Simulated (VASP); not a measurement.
# GaSb (F-43m) in VASP: relaxation of cell and atoms with PBE+D4

Aim: the relaxation of cell and atoms of GaSb with PBE+D4.

Everything below comes from runs of VASP 6.6.1. Logs are shortened: lines on timing, memory, paths and dates and some standing lists are left out, and cuts for length are marked.

## 1. The cell of the first run

It takes space group F-43m (No. 216, cubic). Conventional cell: a = 6.120 Å, b = 6.120 Å, c = 6.120 Å, α = 90.00°, β = 90.00°, γ = 90.00°. Within 3.5 Å of Ga (site symmetry -43m) lie 4 Sb at 2.65 Å. Within 3.5 Å of Sb (site symmetry -43m) lie 4 Ga at 2.65 Å.

## 2. Relaxation of cell and atoms, PBE+D4

The input, INCAR:

```
ALGO = Normal
EDIFF = 1E-7
EDIFFG = -0.002
ENCUT = 500
GGA = PE
GGA_COMPAT = False
IBRION = 2
ISIF = 3
ISMEAR = 0
IVDW = 13
LASPH = True
LCHARG = False
LREAL = False
LWAVE = False
NELM = 120
NELMIN = 4
NSW = 100
PREC = Accurate
SIGMA = 0.1
```

The input, KPOINTS:

```
k-points
0
Gamma
  12 12 12
```

The input, POSCAR:

```
GaSb
1.0
    0.0000000000      3.0600000000      3.0600000000
    3.0600000000      0.0000000000      3.0600000000
    3.0600000000      3.0600000000      0.0000000000
Ga Sb
1 1
Direct
    0.0000000000      0.0000000000      0.0000000000
    0.2500000000      0.2500000000      0.2500000000
```

Potentials or basis: VASP PAW PBE potentials, release 64 (Ga_d, Sb).

Command:

```
$ cat potpaw_PBE.64/Ga_d/POTCAR potpaw_PBE.64/Sb/POTCAR > POTCAR
$ mpirun -np 1 vasp_std > vasp.out
```

OUTCAR:

```text
EDIFF = 1E-7
   EDIFFG = -0.002
   ENCUT = 500
   GGA = PE
   IBRION = 2
   ISIF = 3
   ISMEAR = 0
   IVDW = 13
   LASPH = True
   LREAL = False
   NELM = 120
   NELMIN = 4
   NSW = 100
   PREC = Accurate

 ion  position               nearest neighbor table
   1  0.000  0.000  0.000-   2 2.65   2 2.65   2 2.65   2 2.65
   2  0.250  0.250  0.250-   1 2.65   1 2.65   1 2.65   1 2.65

  LATTYP: Found a face centered cubic cell.
 ALAT       =     6.1200000000

  Lattice vectors:

 A1 = (   0.0000000000,   3.0600000000,   3.0600000000)
 A2 = (   3.0600000000,   0.0000000000,   3.0600000000)
 A3 = (   3.0600000000,   3.0600000000,   0.0000000000)

Analysis of symmetry for initial positions (statically):
=====================================================================
 Subroutine PRICEL returns:
 Original cell was already a primitive cell.

 Routine SETGRP: Setting up the symmetry group for a
 face centered cubic supercell.

 Subroutine GETGRP returns: Found 24 space group operations
 (whereof 24 operations were pure point group operations)
 out of a pool of 48 trial point group operations.

The static configuration has the point symmetry T_d .

Analysis of symmetry for dynamics (positions and initial velocities):
=====================================================================
 Subroutine PRICEL returns:
 Original cell was already a primitive cell.

 Routine SETGRP: Setting up the symmetry group for a
 face centered cubic supercell.

 Subroutine GETGRP returns: Found 24 space group operations
 (whereof 24 operations were pure point group operations)
 out of a pool of 48 trial point group operations.

The dynamic configuration has the point symmetry T_d .

 Subroutine INISYM returns: Found 24 space group operations
 (whereof 24 operations are pure point group operations),
 and found     1 'primitive' translations

----------------------------------------------------------------------------------------

                                     Primitive cell

  volume of cell :      57.3052

  direct lattice vectors                    reciprocal lattice vectors
     0.000000000  3.060000000  3.060000000    -0.163398693  0.163398693  0.163398693
     3.060000000  0.000000000  3.060000000     0.163398693 -0.163398693  0.163398693
     3.060000000  3.060000000  0.000000000     0.163398693  0.163398693 -0.163398693

  length of vectors
     4.327493501  4.327493501  4.327493501     0.283014838  0.283014838  0.283014838

  position of ions in fractional coordinates (direct lattice)
     0.000000000  0.000000000  0.000000000
     0.250000000  0.250000000  0.250000000

  ion indices of the primitive-cell ions
   primitive index   ion index
                 1           1
                 2           2

[... 70 lines left out ...]
   NELM   =    120;   NELMIN=  4; NELMDL= -5     # of ELM steps
   EDIFF  = 0.1E-06   stopping-criterion for ELM
   LREAL  =      F    real-space projection
   EDIFFG = -.2E-02   stopping-criterion for IOM
   NSW    =    100    number of steps for IOM
   IBRION =      2    ionic relax: 0-MD 1-quasi-New 2-CG
   NFREE  =      1    steps in history (QN), initial steepest desc. (CG)
   ISIF   =      3    stress and relaxation
   ISYM   =      2    0-nonsym 1-usesym 2-fastsym
   POTIM  = 0.5000    time-step for ionic-motion
   TEBEG  =    0.0;   TEEND  =   0.0 temperature during run
   PSTRESS=    0.0 pullay stress
   NELECT =      18.0000    total number of electrons
   NUPDOWN=      -1.0000    fix difference up-down
   EMIN   =  10.00;   EMAX   =-10.00  energy-range for DOS
   EFERMI =   0.00;   METHOD = LEGACY
   ISMEAR =     0;   SIGMA  =   0.10  broadening in eV -4-tet -1-fermi 0-gaus
   EFERMI_NEDOS =   21; number of points for ismear=-14 and -15
   IALGO  =     38    algorithm
   IMIX   =      4    mixing-type and parameters
     AMIX     =   0.40;   BMIX     =  1.00
     AMIX_MAG =   1.60;   BMIX_MAG =  1.00
  volume/ion in A,a.u.               =      28.65       193.36
  Fermi-wavevector in a.u.,A,eV,Ry     =   1.112844  2.102970 16.849747  1.238421
  Thomas-Fermi vector in A             =   2.249422
   LORBIT       =      0    0 simple, 1 ext, 2 COOP (PROOUT), +10 PAW based schemes
   GGA     = PE    functional components
   LHFCALC =     F    Hartree Fock is set to
   AEXX    =    0.0000 exact exchange contribution
   IVDW    =    13    specifies the selected vdW correction
   LEPSILON=     F    determine dielectric tensor
   LRPA    =     F    only Hartree local field effects (RPA)
 conjugate gradient relaxation of ions
 non-spin polarized calculation
 Gauss-broadening in eV      SIGMA  =   0.10
  energy-cutoff  :      500.00
  volume of cell :       57.31
 maximum number of plane-waves:      1475
   NGX = 15   NGY = 15   NGZ = 15

--------------------------------------- Ionic step        1  -------------------------------------------

 number of electron      17.9999986 magnetization

 Free energy of the ion-electron system (eV)
  ---------------------------------------------------
  ext. energy  EPLUGINS =         0.00000000
  ---------------------------------------------------
  free energy    TOTEN  =        -7.35351910 eV

  energy without entropy =       -7.35339588  energy(sigma->0) =       -7.35345749

------------------------ aborting loop because EDIFF is reached ----------------------------------------

  DFT-D4 for vdW energy calculation

  Edisp (eV):   -0.84487
[... 71 lines left out ...]
--------------------------------------- Ionic step        3  -------------------------------------------

 number of electron      17.9999985 magnetization

 Free energy of the ion-electron system (eV)
  ---------------------------------------------------
  ext. energy  EPLUGINS =         0.00000000
  ---------------------------------------------------
  free energy    TOTEN  =        -7.35103795 eV

  energy without entropy =       -7.35092198  energy(sigma->0) =       -7.35097997

 E-fermi :   4.9559     XC(G=0):  -9.0979

 val. band max:        4.9382456153   @ k =   0.0000   0.0000   0.0000
 cond. band min:       5.2958888323   @ k =   0.5000   0.0000   0.0000
 fundamental gap:      0.3576432170
 Fermi energy:         4.9558590599

 k-point     1 :       0.0000    0.0000    0.0000
  band No.  band energies     occupation
      1     -10.1482      2.00000
      2     -10.1482      2.00000
      3     -10.1482      2.00000
      4     -10.0982      2.00000
      5     -10.0982      2.00000
      6      -6.6012      2.00000
      7       4.8882      1.66115
      8       4.8882      1.66115
      9       4.8882      1.66114
     10       4.9382      1.19671
     11       7.6645      0.00000
     12       7.6645      0.00000
     13       7.6645      0.00000
[... 354 lines left out ...]
  band No.  band energies     occupation
      1     -10.1790      2.00000
      2     -10.1351      2.00000
      3     -10.1342      2.00000
      4     -10.0998      2.00000
      5     -10.0983      2.00000
      6      -4.7794      2.00000
      7      -1.4089      2.00000
      8       2.1402      2.00000
      9       3.4165      2.00000
     10       6.5840      0.00000
     11       8.6640      0.00000
     12       9.4470      0.00000
     13      11.8069      0.00000

 [... further k-points ...]

------------------------ aborting loop because EDIFF is reached ----------------------------------------

  DFT-D4 for vdW energy calculation

  Edisp (eV):   -0.84743
[... 25 lines left out ...]
  FREE ENERGIE OF THE ION-ELECTRON SYSTEM (eV)
  ---------------------------------------------------
  free  energy   TOTEN  =        -8.1984647038 eV

  energy  without entropy=       -8.1983487312  energy(sigma->0) =       -8.19840672

 reached required accuracy - stopping structural energy minimisation
```

CONTCAR:

```text
GaSb
   1.00000000000000
     0.0000000000000000    3.0570842214728891    3.0570842214728891
     3.0570842214728891    0.0000000000000000    3.0570842214728891
     3.0570842214728891    3.0570842214728891    0.0000000000000000
  Ga              Sb
     1     1
Direct
     0.0000000000000000    0.0000000000000000    0.0000000000000000
     0.2500000000000000    0.2500000000000000    0.2500000000000000

  0.00000000E+00  0.00000000E+00  0.00000000E+00
  0.00000000E+00  0.00000000E+00  0.00000000E+00
```

It used 61 s of CPU time on 1 thread of Intel(R) Xeon(R) Processor (Emerald Rapids), on a shared host.

Results:

| Quantity | Value |
| --- | --- |
| Free energy | -8.1985 eV |
| Relaxed volume | 28.57 Å³/atom |
| Relaxed cell | a = 4.323 Å, b = 4.323 Å, c = 4.323 Å, α = 60.00°, β = 60.00°, γ = 60.00° |
| Space group after relaxing (to 0.1 Å) | F-43m (No. 216) |
| Energy gained by relaxing | 0.0 meV/atom |
| Ionic steps | 3 |
| Pressure after relaxing | 0.0 GPa |
| Band gap on the k mesh | 0.05 eV |
| Dispersion energy per atom | -0.424 eV |

Final structure:
```yaml
crystal:
  lattice:
    - [0.00000, 3.05708, 3.05708]
    - [3.05708, 0.00000, 3.05708]
    - [3.05708, 3.05708, 0.00000]
  atoms:
    - { symbol: Ga, position: [0.00000, 0.00000, 0.00000] }
    - { symbol: Sb, position: [0.25000, 0.25000, 0.25000] }
```

Caveat: the smearing spreads over this small gap; semilocal functionals underestimate gaps, and a narrow one can read as zero; spin-orbit coupling is left out, which moves the levels of the heavy elements. A k mesh can miss the band edges.

The gap in the log of VASP goes by the Fermi energy; the results here count the filled bands.